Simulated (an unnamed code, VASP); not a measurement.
**Rh in VASP and in the unnamed code**

Contents of POSCAR:

```
Rh
1.0
    2.7036431850      0.0000000000      0.0000000000
   -1.3518215925      2.3414236809      0.0000000000
    0.0000000000      0.0000000000      4.3486172186
Rh
2
Direct
    0.6666666667      0.3333333333      0.7396518829
    0.3333333333      0.6666666667      0.2603481171
```

INCAR.step1

```
SYSTEM = Rh
ALGO = Normal
EDIFF = 1E-4
ENCUT = 520
GGA = PE
ISMEAR = 0
LASPH = .True.
LCHARG = .False.
LREAL = .False.
LWAVE = .True.
NBANDS = 22
NELM = 80
PREC = Accurate
SIGMA = 0.15
```

INCAR.step2

```
SYSTEM = Rh
ALGO = Normal
EDIFF = 1E-6
ENCUT = 520
ISIF = 2
ISMEAR = 0
ISTART = 1
LASPH = .True.
LCHARG = .False.
LMIXTAU = .True.
LREAL = .False.
LWAVE = .False.
METAGGA = R2SCAN
NBANDS = 22
NELM = 80
PREC = Accurate
SIGMA = 0.15
```

The input KPOINTS:

```
k-points
0
Gamma
  24 24 14
  0 0 0
```

Input for the unnamed code:

```yaml
crystal:
  lattice:
    - [2.703643185, 0.0, 0.0]
    - [-1.3518215925, 2.3414236809, 0.0]
    - [0.0, 0.0, 4.3486172186]
  atoms:
    - { symbol: Rh, position: [0.6666666667, 0.3333333333, 0.7396518829] }
    - { symbol: Rh, position: [0.3333333333, 0.6666666667, 0.2603481171] }
basis:
  ecutwfc: 500
kpoints:
  mp_grid: { grid: [24, 24, 14] }
hamiltonian:
  xc: r2scan
scf:
  occupations: { method: gaussian, width: 0.15 }
output:
  forces: true
  stress: true
  eigenvalues: true
```

Change from the starting cell: mode 6 (244.0 1/cm) frozen in, largest displacement +0.045 Å.

Alike in both runs: task single point; functional r2SCAN; k mesh 24 × 24 × 14; occupations gaussian, width 0.15 eV; no spin polarisation.

|  | VASP | unnamed code |
| --- | --- | --- |
| version | VASP 6.6.1 | unnamed code |
| potentials or method | VASP PAW PBE potentials, release 64 (Rh_pv) | scalar-relativistic, plane waves, PAW |
| plane-wave cutoff (eV) | 520 | 500 |
| valence electrons in the cell | 30 | 34 |

```tsv
	VASP	unnamed code	unnamed code less VASP
gap on the k mesh at the Fermi level (eV)	none	none	-
pressure (GPa)	2.7	1.4	-1.25
traceless stress, the component that is largest in VASP (GPa)	1.11	1.03	-0.074
rms of the force components (eV/Å)	0.605	0.586	-0.0186
```

VASP's potentials were made for PBE, not for r2SCAN. Atom by atom the forces differ by 0.019 eV/Å (rms over components). A gap of «none» marks a metal or a gap that the smearing closes. VASP's potentials hold 30 valence electrons a cell and the unnamed code's 34, so a difference there can come from the potentials and not from the codes.

How long it took:

|  | VASP | unnamed code |
| --- | --- | --- |
| wall time | not given | 11 s |
| run on | 1 core | 2 threads |
| processor | Intel Xeon Platinum 8559C (Emerald Rapids) | Intel Xeon 6975P-C (Granite Rapids) |
| launch command | `mpirun -np 1 vasp_std > vasp.out` | `dft run input.yaml --threads 2 --pin off --max-ram 5120MiB --backend cpu --events-out ev --progress --plain --runs-dir out` |

Each time is that of a single run on a host shared with other jobs, which can slow it. A time includes anything else that the run computed. The unnamed code was a development build.
